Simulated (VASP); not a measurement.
# SiC (Cmc2_1) in VASP: a series of runs

Runs on SiC. Level: PBE. Tasks: single point.

Everything below comes from runs of VASP 6.6.1. Logs are shortened: lines on timing, memory, paths and dates and some standing lists are left out, and cuts for length are marked.

**1. The cell of the first run**

Symmetry: Cmc2_1, No. 36, orthorhombic system. Conventional cell: a = 2.630 Å, b = 5.359 Å, c = 10.129 Å, α = 90.00°, β = 90.00°, γ = 90.00°. Si (site symmetry m) has 4 C at 1.71 to 1.90 Å within 2.3 Å. Si (site symmetry m) has 4 C at 1.71 to 1.90 Å within 2.3 Å. Within 2.3 Å of C (site symmetry m) lie 4 Si at 1.71 to 1.90 Å. Within 2.3 Å of C (site symmetry m) lie 4 Si at 1.71 to 1.90 Å.

**2. Single point, PBE (normal strain along x -0.1500, normal strain along z +0.0000)**

INCAR reads:

```
SYSTEM = SiC
ALGO = Normal
EDIFF = 1E-6
ENCUT = 600
GGA = PE
GGA_COMPAT = .False.
ISIF = 2
ISMEAR = 0
LASPH = .True.
LCHARG = .True.
LELF = .True.
LREAL = .False.
LVHAR = .True.
LWAVE = .False.
NBANDS = 26
NELM = 120
PREC = Accurate
SIGMA = 0.05
```

KPOINTS reads:

```
k-points
0
Gamma
  12 12 4
  0 0 0
```

POSCAR reads:

```
SiC
1.0
    2.6299554640      0.0000000000      0.0000000000
   -1.3149777320      2.6795391090      0.0000000000
    0.0000000000      0.0000000000     10.1291708101
Si C
4 4
Direct
    0.6666666667      0.3333333333      0.9378436843
    0.3333333333      0.6666666667      0.4378436843
    0.0000000000      0.0000000000      0.6878989045
    0.0000000000      0.0000000000      0.1878989045
    0.6666666667      0.3333333333      0.7498087506
    0.3333333333      0.6666666667      0.2498087506
    0.0000000000      0.0000000000      0.5004476606
    0.0000000000      0.0000000000      0.0004476606
```

Potentials or basis: VASP PAW PBE potentials, release 64 (Si, C).

Command:

```
$ cat potpaw_PBE.64/Si/POTCAR potpaw_PBE.64/C/POTCAR > POTCAR
$ mpirun -np 1 vasp_std > vasp.out
```

OUTCAR:

```text
SYSTEM = SiC
   EDIFF = 1E-6
   ENCUT = 600
   GGA = PE
   ISIF = 2
   ISMEAR = 0
   LASPH = .True.
   LREAL = .False.
   NELM = 120
   PREC = Accurate

 ion  position               nearest neighbor table
   1  0.667  0.333  0.938-   8 1.71   8 1.71   8 1.90   5 1.90   3 2.99   3 2.99   4 2.99   4 2.99
                             3 3.10   4 3.10
   2  0.333  0.667  0.438-   7 1.71   7 1.71   7 1.90   6 1.90   4 2.99   4 2.99   3 2.99   3 2.99
                             4 3.10   3 3.10
   3  0.000  0.000  0.688-   5 1.71   5 1.71   5 1.89   7 1.90   1 2.99   1 2.99   2 2.99   2 2.99
                             1 3.10   2 3.10
   4  0.000  0.000  0.188-   6 1.71   6 1.71   6 1.89   8 1.90   2 2.99   2 2.99   1 2.99   1 2.99
                             2 3.10   1 3.10
   5  0.667  0.333  0.750-   3 1.71   3 1.71   3 1.89   1 1.90
   6  0.333  0.667  0.250-   4 1.71   4 1.71   4 1.89   2 1.90
   7  0.000  0.000  0.500-   2 1.71   2 1.71   2 1.90   3 1.90
   8  0.000  0.000  0.000-   1 1.71   1 1.71   1 1.90   4 1.90

  LATTYP: Found a base centered orthorhombic cell.
 ALAT       =     2.6299554640
 B/A-ratio  =     2.0377068324
 C/A-ratio  =     3.8514609653

  Lattice vectors:

 A1 = (   1.3149777320,  -2.6795391090,   0.0000000000)
 A2 = (   1.3149777320,   2.6795391090,   0.0000000000)
 A3 = (   0.0000000000,   0.0000000000,  10.1291708101)

Analysis of symmetry for initial positions (statically):
=====================================================================
 Subroutine PRICEL returns:
 Original cell was already a primitive cell.

 Routine SETGRP: Setting up the symmetry group for a
 base centered orthorhombic supercell.

 Subroutine GETGRP returns: Found  4 space group operations
 (whereof  2 operations were pure point group operations)
 out of a pool of  8 trial point group operations.

The static configuration has the point symmetry C_1h.
 The point group associated with its full space group is C_2v.

Analysis of symmetry for dynamics (positions and initial velocities):
=====================================================================
 Subroutine PRICEL returns:
 Original cell was already a primitive cell.

 Routine SETGRP: Setting up the symmetry group for a
 base centered orthorhombic supercell.

 Subroutine GETGRP returns: Found  4 space group operations
 (whereof  2 operations were pure point group operations)
 out of a pool of  8 trial point group operations.

The dynamic configuration has the point symmetry C_1h.
 The point group associated with its full space group is C_2v.

 Subroutine INISYM returns: Found  4 space group operations
 (whereof  2 operations are pure point group operations),
 and found     1 'primitive' translations

----------------------------------------------------------------------------------------

                                     Primitive cell

  volume of cell :      71.3810

  direct lattice vectors                    reciprocal lattice vectors
     2.629955464  0.000000000  0.000000000     0.380234576  0.186599254  0.000000000
    -1.314977732  2.679539109  0.000000000     0.000000000  0.373198509  0.000000000
     0.000000000  0.000000000 10.129170810     0.000000000  0.000000000  0.098724764

  length of vectors
     2.629955464  2.984810927 10.129170810     0.423553555  0.373198509  0.098724764

  position of ions in fractional coordinates (direct lattice)
     0.666666667  0.333333333  0.937843684
     0.333333333  0.666666667  0.437843684
     0.000000000  0.000000000  0.687898905
     0.000000000  0.000000000  0.187898905
     0.666666667  0.333333333  0.749808751
     0.333333333  0.666666667  0.249808751
     0.000000000  0.000000000  0.500447661
     0.000000000  0.000000000  0.000447661

  ion indices of the primitive-cell ions
   primitive index   ion index
                 1           1
                 2           2
                 3           3
                 4           4
                 5           5
                 6           6
                 7           7
                 8           8

[... 61 lines left out ...]
      5       1.6106      2.00000
      6       4.9533      2.00000
[... 18 lines left out ...]
     25      18.8740      0.00000
     26      19.4787      0.00000

 k-point     5 :       0.3333    0.0000    0.0000
  band No.  band energies     occupation
      1      -4.3556      2.00000
      2      -3.2854      2.00000
      3      -3.2507      2.00000
      4      -1.3489      2.00000
      5       2.5579      2.00000
      6       3.4244      2.00000
[... 18 lines left out ...]
     25      18.7494      0.00000
     26      19.0090      0.00000

 k-point     6 :       0.4167    0.0000    0.0000
  band No.  band energies     occupation
      1      -3.0829      2.00000
      2      -2.1321      2.00000
      3      -2.0972      2.00000
      4      -0.7605      2.00000
      5       1.8065      2.00000
      6       2.2718      2.00000
[... 427 lines left out ...]
 k-point    21 :       0.1667    0.1667    0.0000
  band No.  band energies     occupation
      1      -5.2628      2.00000
      2      -4.1626      2.00000
      3      -4.1231      2.00000
      4      -2.0783      2.00000
      5       1.6680      2.00000
      6       3.9969      2.00000
[... 18 lines left out ...]
     25      20.0235      0.00000
     26      20.5429      0.00000

 k-point    22 :       0.2500    0.1667    0.0000
  band No.  band energies     occupation
      1      -4.2956      2.00000
      2      -3.2478      2.00000
      3      -3.1988      2.00000
      4      -1.3524      2.00000
      5       2.4390      2.00000
      6       3.6106      2.00000
[... 18 lines left out ...]
     25      19.3460      0.00000
     26      19.6108      0.00000

 k-point    23 :       0.3333    0.1667    0.0000
  band No.  band energies     occupation
      1      -3.1023      2.00000
      2      -2.1674      2.00000
      3      -2.1068      2.00000
      4      -0.7294      2.00000
      5       2.4333      2.00000
      6       2.8271      2.00000
[... 18 lines left out ...]
     25      18.6895      0.00000
     26      19.3590      0.00000

 k-point    24 :       0.4167    0.1667    0.0000
  band No.  band energies     occupation
      1      -1.8742      2.00000
      2      -1.3506      2.00000
      3      -1.2542      2.00000
      4      -0.8227      2.00000
      5       1.4845      2.00000
      6       1.7631      2.00000
[... 18 lines left out ...]
     25      18.3850      0.00000
     26      19.4811      0.00000

 [... further k-points ...]

------------------------ aborting loop because EDIFF is reached ----------------------------------------

  FORCE on cell =-STRESS in cart. coord.  units (eV):
  Direction    XX          YY          ZZ          XY          YZ          ZX
  --------------------------------------------------------------------------------------
  -------------------------------------------------------------------------------------
  Total       60.0849300      9.4376113      3.5846719      0.0000000      0.0000000      0.0000000
  in kB     1348.6329095    211.8313714     80.4595515      0.0000000      0.0000000      0.0000000
  external PRESSURE =     546.9746108 kB  Pullay stress =       0.0000000 kB

 VOLUME and BASIS-vectors are now :
 -----------------------------------------------------------------------------
  energy-cutoff  :      600.00
  volume of cell :       71.38
      direct lattice vectors                 reciprocal lattice vectors
     2.629955464  0.000000000  0.000000000     0.380234576  0.186599254  0.000000000
    -1.314977732  2.679539109  0.000000000     0.000000000  0.373198509  0.000000000
     0.000000000  0.000000000 10.129170810     0.000000000  0.000000000  0.098724764

 POSITION                                       TOTAL-FORCE (eV/Angst)
 -----------------------------------------------------------------------------------
      1.31498      0.89318      9.49958         0.000000      2.406047     -1.634525
     -0.00000      1.78636      4.43499         0.000000     -2.406047     -1.634525
      0.00000      0.00000      6.96785         0.000000     -2.383149     -1.699996
      0.00000      0.00000      1.90326        -0.000000      2.383149     -1.699996
      1.31498      0.89318      7.59494         0.000000      2.744241      1.701636
     -0.00000      1.78636      2.53036         0.000000     -2.744241      1.701636
      0.00000      0.00000      5.06912         0.000000      2.346835      1.632885
      0.00000      0.00000      0.00453        -0.000000     -2.346835      1.632885
 -----------------------------------------------------------------------------------
    total drift:                               -0.000000     -0.000000     -0.000781

  FREE ENERGIE OF THE ION-ELECTRON SYSTEM (eV)
  ---------------------------------------------------
  free  energy   TOTEN  =       -55.7861019760 eV

  energy  without entropy=      -55.7861019760  energy(sigma->0) =      -55.78610198
```

Wall time 6.5 min (1 thread of Oxide Virtual Turin-like, shared host); peak memory 0.32 GiB.

Results:

| Property | Result |
| --- | --- |
| Free energy | -55.7861 eV |
| Pressure | 54.7 GPa |
| Largest force | 3.229 eV/Å |
| Band gap on the k mesh | 0.40 eV (least direct gap 1.16 eV) |

Forces on the atoms (eV/Å):
```
Si   0.000  2.406 -1.635
Si   0.000 -2.406 -1.635
Si   0.000 -2.383 -1.700
Si   0.000  2.383 -1.700
C    0.000  2.744  1.702
C    0.000 -2.744  1.702
C    0.000  2.347  1.633
C    0.000 -2.347  1.633
```

Levels at points of the mesh, in eV from the valence-band top:
| k point | band 14 | band 15 | band 16 | band 17 | band 18 | band 19 |
| --- | --- | --- | --- | --- | --- | --- |
| (0.00, 0.00, 0.00) | -0.49 | -0.38 | 0.00 | 3.75 | 3.98 | 4.17 |
| (0.50, 0.00, 0.00) | -3.80 | -2.93 | -2.85 | 0.69 | 0.91 | 2.88 |
| (0.00, 0.50, 0.00) | -1.63 | -1.61 | -0.76 | 0.40 | 1.75 | 4.39 |
| (0.00, 0.00, 0.50) | -0.71 | -0.13 | -0.13 | 3.89 | 3.89 | 4.81 |
| (0.50, 0.00, 0.50) | -3.90 | -3.22 | -3.22 | 1.11 | 1.11 | 2.77 |
| (0.00, 0.50, 0.50) | -2.11 | -1.04 | -1.04 | 1.69 | 1.69 | 4.24 |

Caveat: the cell differs from its parent crystal (normal strain along x -0.1500, normal strain along z +0.0000); the stress differs along the axes, from 8 to 135 GPa; semilocal functionals underestimate gaps, and a narrow one can read as zero; forces of over 1 eV/Å act on the atoms, so gaps and moduli don't describe the material at rest. A k mesh can miss the band edges.

**3. Single point, PBE (normal strain along x -0.1000, normal strain along z -0.0467)**

INCAR reads:

```
SYSTEM = SiC
PREC = Accurate
ENCUT = 600
EDIFF = 1E-6
ISMEAR = 0
SIGMA = 0.05
LREAL = .False.
LASPH = .True.
NELM = 120
ALGO = Normal
ISIF = 2
LWAVE = .False.
LCHARG = .False.
GGA = PE
NBANDS = 26
GGA_COMPAT = .False.
```

KPOINTS reads:

```
regular mesh
0
Gamma
  12 12 4
  0 0 0
```

POSCAR: that of step 2 with these lines changed.

```diff
@@ -2,5 +2,5 @@
 1.0
-    2.6299554640      0.0000000000      0.0000000000
-   -1.3149777320      2.6795391090      0.0000000000
-    0.0000000000      0.0000000000     10.1291708101
+    2.7846587266      0.0000000000      0.0000000000
+   -1.3923293633      2.6795391090      0.0000000000
+    0.0000000000      0.0000000000      9.6561385333
 Si C
```

Potentials or basis: VASP PAW PBE potentials, release 64 (Si, C).

Command:

```
$ cat potpaw_PBE.64/Si/POTCAR potpaw_PBE.64/C/POTCAR > POTCAR
$ mpirun -np 1 vasp_std > vasp.out
```

Run time: 6.5 min. Hardware: 1 thread of Oxide Virtual Turin-like, shared host; peak memory 0.32 GiB.

The run converged. Its results:

```
Free energy            : -58.0261 eV
Pressure               : 45.5 GPa
Largest force          : 1.641 eV/Å
Band gap on the k mesh : 1.47 eV (least direct gap 2.49 eV)
```

Forces on the atoms (eV/Å):
```
Si   0.000  1.347 -0.293
Si   0.000 -1.347 -0.293
Si   0.000 -1.288 -0.226
Si   0.000  1.288 -0.226
C    0.000  1.619  0.268
C    0.000 -1.619  0.268
C    0.000  1.270  0.250
C    0.000 -1.270  0.250
```

Stress tensor (GPa, compression positive):
```
81.21  0.00  0.00
 0.00 14.92  0.00
 0.00  0.00 40.34
```

Levels at points of the mesh, in eV from the valence-band top:
```csv
k point,band 14,band 15,band 16,band 17,band 18,band 19
"(0.00, 0.00, 0.00)",-0.61,-0.55,0.00,4.64,4.99,5.92
"(0.50, 0.00, 0.00)",-2.85,-2.17,-1.99,1.47,1.57,3.55
"(0.00, 0.50, 0.00)",-2.02,-1.97,-0.77,1.73,2.82,5.24
"(0.00, 0.00, 0.50)",-1.02,-0.20,-0.20,4.83,4.83,6.10
"(0.50, 0.00, 0.50)",-3.19,-2.49,-2.49,1.79,1.79,3.71
"(0.00, 0.50, 0.50)",-2.65,-1.18,-1.18,2.80,2.80,4.81
```

Caveat: the cell differs from its parent crystal (normal strain along x -0.1000, normal strain along z -0.0467); the stress differs along the axes, from 15 to 81 GPa; forces of over 1 eV/Å act on the atoms, so gaps and moduli don't describe the material at rest. A k mesh can miss the band edges.

**4. Single point, PBE (normal strain along x -0.1500, normal strain along z +0.0233)**

INCAR reads:

```
SYSTEM = SiC
PREC = Accurate
ENCUT = 600
EDIFF = 1E-6
ISMEAR = 0
SIGMA = 0.05
LREAL = .FALSE.
LASPH = .TRUE.
NELM = 120
ALGO = Normal
ISIF = 2
LWAVE = .FALSE.
LCHARG = .FALSE.
GGA = PE
NBANDS = 26
GGA_COMPAT = .FALSE.
```

KPOINTS reads:

```
regular mesh
0
G
  12 12 4
  0 0 0
```

POSCAR: that of step 3 with these lines changed.

```diff
@@ -2,5 +2,5 @@
 1.0
-    2.7846587266      0.0000000000      0.0000000000
-   -1.3923293633      2.6795391090      0.0000000000
-    0.0000000000      0.0000000000      9.6561385333
+    2.6299554640      0.0000000000      0.0000000000
+   -1.3149777320      2.6795391090      0.0000000000
+    0.0000000000      0.0000000000     10.3651804900
 Si C
```

Command:

```
$ cat potpaw_PBE.64/Si/POTCAR potpaw_PBE.64/C/POTCAR > POTCAR
$ mpirun -np 1 vasp_std > vasp.out
```

Run time: 5.8 min. Hardware: 1 thread of Oxide Virtual Turin-like, shared host; peak memory 0.32 GiB.

The run converged. Its results:

```yaml
Free_energy: -55.7940 eV
Pressure: 47.6 GPa
Largest_force: 3.165 eV/Å
Band_gap_on_the_k_mesh: 0.17 eV (least direct gap 0.98 eV)
```

Forces on the atoms (eV/Å):
```
Si   0.000  2.310 -1.686
Si   0.000 -2.310 -1.686
Si   0.000 -2.309 -1.782
Si   0.000  2.309 -1.782
C    0.000  2.622  1.774
C    0.000 -2.622  1.774
C    0.000  2.271  1.694
C    0.000 -2.271  1.694
```

Stress tensor (GPa, compression positive):
```
130.28   0.00   0.00
  0.00  19.07   0.00
  0.00   0.00  -6.50
```

Levels at points of the mesh, in eV from the valence-band top:
```csv
k point,band 12,band 13,band 14,band 15,band 16,band 17,band 18,band 19,band 20,band 21
"(0.00, 0.00, 0.00)",-1.83,-0.73,-0.43,-0.34,0.00,3.39,3.78,3.97,4.67,5.28
"(0.50, 0.00, 0.00)",-4.21,-4.04,-3.89,-2.99,-2.93,0.57,0.90,2.83,3.29,3.82
"(0.00, 0.50, 0.00)",-3.43,-2.20,-1.59,-1.58,-0.81,0.17,1.43,4.09,5.28,5.81
"(0.00, 0.00, 0.50)",-1.98,-0.64,-0.64,-0.12,-0.12,3.89,3.89,4.56,4.56,5.51
"(0.50, 0.00, 0.50)",-4.68,-3.91,-3.91,-3.25,-3.25,1.07,1.07,2.64,2.64,4.74
"(0.00, 0.50, 0.50)",-4.46,-2.03,-2.03,-1.06,-1.06,1.44,1.44,3.85,3.85,6.15
```

Caveat: the cell differs from its parent crystal (normal strain along x -0.1500, normal strain along z +0.0233); the stress differs along the axes, from -7 to 130 GPa; semilocal functionals underestimate gaps, and a narrow one can read as zero; forces of over 1 eV/Å act on the atoms, so gaps and moduli don't describe the material at rest.

**5. Single point, PBE (normal strain along x -0.1000, normal strain along z -0.0233)**

INCAR reads:

```
SYSTEM = SiC
ALGO     = Normal         ! electronic algorithm
EDIFF    = 1E-6           ! SCF threshold, eV
ENCUT    = 600            ! plane-wave cutoff, eV
GGA      = PE             ! functional
GGA_COMPAT= .False.      
ISIF     = 2              ! what is computed and relaxed
ISMEAR   = 0              ! smearing method
LASPH    = .True.         ! aspherical terms in the spheres
LCHARG   = .False.        ! write CHGCAR
LREAL    = .False.        ! projectors in reciprocal space
LWAVE    = .False.        ! write WAVECAR
NBANDS   = 26             ! bands
NELM     = 120            ! most SCF steps
PREC     = Accurate       ! precision mode
SIGMA    = 0.05           ! smearing width, eV
```

KPOINTS reads:

```
k-points
0
Gamma
  12 12 4
  0 0 0
```

POSCAR: that of step 4 with these lines changed.

```diff
@@ -2,5 +2,5 @@
 1.0
-    2.6299554640      0.0000000000      0.0000000000
-   -1.3149777320      2.6795391090      0.0000000000
-    0.0000000000      0.0000000000     10.3651804900
+    2.7846587266      0.0000000000      0.0000000000
+   -1.3923293633      2.6795391090      0.0000000000
+    0.0000000000      0.0000000000      9.8931611302
 Si C
```

Command:

```
$ cat potpaw_PBE.64/Si/POTCAR potpaw_PBE.64/C/POTCAR > POTCAR
$ mpirun -np 1 vasp_std > vasp.out
```

It took 4.7 min on 1 thread of Oxide Virtual Turin-like, shared host; peak memory 0.32 GiB.

It converged, with:

```
Free energy            : -58.3622 eV
Pressure               : 37.2 GPa
Largest force          : 1.674 eV/Å
Band gap on the k mesh : 1.47 eV (least direct gap 2.35 eV)
```

Forces on the atoms (eV/Å):
```
Si   0.000  1.292 -0.634
Si   0.000 -1.292 -0.634
Si   0.000 -1.255 -0.627
Si   0.000  1.255 -0.627
C    0.000  1.544  0.648
C    0.000 -1.544  0.648
C    0.000  1.236  0.613
C    0.000 -1.236  0.613
```

Stress tensor (GPa, compression positive):
```
77.98  0.00  0.00
 0.00 13.04  0.00
 0.00  0.00 20.73
```

Levels at points of the mesh, in eV from the valence-band top:
```csv
k point,band 14,band 15,band 16,band 17,band 18,band 19
"(0.00, 0.00, 0.00)",-0.64,-0.50,0.00,4.71,5.01,5.84
"(0.50, 0.00, 0.00)",-2.98,-2.26,-2.08,1.47,1.52,3.51
"(0.00, 0.50, 0.00)",-1.95,-1.92,-0.83,1.52,2.66,5.04
"(0.00, 0.00, 0.50)",-0.92,-0.18,-0.18,4.87,4.87,6.04
"(0.50, 0.00, 0.50)",-3.23,-2.52,-2.52,1.80,1.80,3.55
"(0.00, 0.50, 0.50)",-2.53,-1.20,-1.20,2.62,2.62,4.71
```

Caveat: the cell differs from its parent crystal (normal strain along x -0.1000, normal strain along z -0.0233); the stress differs along the axes, from 13 to 78 GPa; forces of over 1 eV/Å act on the atoms, so gaps and moduli don't describe the material at rest.

**6. Summary**

```csv
cell,gap on the mesh (eV),pressure (GPa),largest force (eV/Å)
"a = 2.630, b = 2.985, c = 10.129 Å, angles 90.0, 90.0, 116.1°, 8 atoms",0.40,54.7,3.23
"a = 2.785, b = 3.020, c = 9.656 Å, angles 90.0, 90.0, 117.5°, 8 atoms",1.47,45.5,1.64
"a = 2.630, b = 2.985, c = 10.365 Å, angles 90.0, 90.0, 116.1°, 8 atoms",0.17,47.6,3.17
"a = 2.785, b = 3.020, c = 9.893 Å, angles 90.0, 90.0, 117.5°, 8 atoms",1.47,37.2,1.67
```

Alike in all rows: task single point; level PBE; potentials or basis VASP PAW PBE potentials, release 64 (Si, C); no spin polarisation; k mesh 12 × 12 × 4; cutoff (eV) 600; smearing gaussian 0.05 eV.

Caveats: forces of over 1 eV/Å act on the atoms, so gaps and moduli don't describe the material at rest; semilocal functionals underestimate gaps, and a narrow one can read as zero (at least some runs); the stress differs along the axes, from 8 to 135 GPa (at least some runs); the stress differs along the axes, from 15 to 81 GPa (at least some runs); the stress differs along the axes, from -7 to 130 GPa (at least some runs); the stress differs along the axes, from 13 to 78 GPa (at least some runs).

Total energies depend on the potentials used, so only differences within one code and one set of settings carry meaning.
